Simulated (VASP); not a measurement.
Write the native input for VASP 6.6.1 that does the following.

```
Task                   : electric field gradients
Functional             : PBE
Potentials or basis    : VASP PAW PBE potentials, release 64 (Be, Se)
Cutoff                 : 520 eV
k mesh                 : 10 × 10 × 10
Occupations            : fermi-dirac, width 0.03 eV
Spin                   : no spin polarisation
Dipole correction      : no
Further INCAR settings : ALGO = Normal; EDIFF = 1e-08; NBANDS = 11
```

The structure of BeSe lies in POSCAR:

```
BeSe
1.0
    0.0000000000      2.5350000000      2.5350000000
    2.5350000000      0.0000000000      2.5350000000
    2.5350000000      2.5350000000      0.0000000000
Be Se
1 1
Direct
    0.0000000000      0.0000000000      0.0223151874
    0.7500000000      0.7500000000      0.7500000000
```

This cell differs from its parent crystal: atom 1 (Be) moved by [0.056569, 0.056569, 0.0] A.

The input as run:

INCAR

```
SYSTEM = BeSe
PREC = Accurate
ENCUT = 520
EDIFF = 1E-8
ISMEAR = -1
SIGMA = 0.03
LREAL = .False.
LASPH = .True.
NELM = 120
ALGO = Normal
ISIF = 2
LWAVE = .False.
LCHARG = .False.
GGA = PE
LEFG = .True.
NBANDS = 11
GGA_COMPAT = .False.
```

KPOINTS

```
Automatic mesh
0
Gamma
  10 10 10
  0 0 0
```

Potentials or basis: VASP PAW PBE potentials, release 64 (Be, Se).

The run is started by

```console
$ cat potpaw_PBE.64/Be/POTCAR potpaw_PBE.64/Se/POTCAR > POTCAR
$ mpirun -np 1 vasp_std > vasp.out
```

Results of the run:

The pressure is 5.9 GPa, the largest force is 0.698 eV/Å and the band gap on the k mesh is 2.25 eV (least direct gap 4.41 eV). The largest electric field gradient by atom is Be -1.7; Se -4.2 V/Å².

Caveat: the cell differs from its parent crystal (atom 1 (Be) moved by [0.056569, 0.056569, 0.0] A); the cell stands under pressure; without QUAD_EFG the Cq values of the log hold for a quadrupole moment of 1 mb, not for the nuclei.

It took 100 s on 1 thread of Intel(R) Xeon(R) 6975P-C (Granite Rapids), with other jobs on the host, peak memory 0.24 GiB.
